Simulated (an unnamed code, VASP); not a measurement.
**One calculation of Sn, two programs**

```
Sn
1.0
     0.00000    3.14823    3.19692
     3.14823    0.00000    3.19692
     3.14823    3.14823    0.00000
Sn
2
Cartesian
  3.1482 3.1482 3.1969
  4.7223 4.7223 4.7954
```

Change from the starting cell: strain -0.030 along x and y, -0.015 along z, atoms carried along.

Alike in both runs: task single point; functional PBE; k mesh 12 × 12 × 12; occupations gaussian, width 0.15 eV; no spin polarisation.

|  | VASP | unnamed code |
| --- | --- | --- |
| version | VASP 6.6.1 | unnamed code |
| potentials or method | VASP PAW PBE potentials, release 64 (Sn_d) | scalar-relativistic, plane waves, PAW |
| plane-wave cutoff (eV) | 520 | 420 |
| valence electrons in the cell | 28 | 28 |

VASP gave:

```
gap on the k mesh at the Fermi level (eV)                     : none
pressure (GPa)                                                : 7.7
traceless stress, the component that is largest in VASP (GPa) : -0.30
```

Task: What did the unnamed code give for the same quantities?

Result: gap on the k mesh at the Fermi level (eV): none; pressure (GPa): 7.8; traceless stress, the component that is largest in VASP (GPa): -0.30.

A gap of «none» marks a metal or a gap that the smearing closes. With one functional, cell and mesh, what is left measures potentials, basis and numerics.

Run times:

- unnamed code: 17 s of wall time on 1 thread of an Intel Xeon Platinum 8259CL (Skylake/Cascade Lake), started by `dft run input.yaml --threads 1 --pin off --max-ram 2560MiB --backend cpu --events-out ev --progress --plain --runs-dir out`.

Each time is that of a single run on a shared host, so it is rough. A run may also have computed things that aren't shown. The unnamed code was a development build. These times show the scale of the cost.
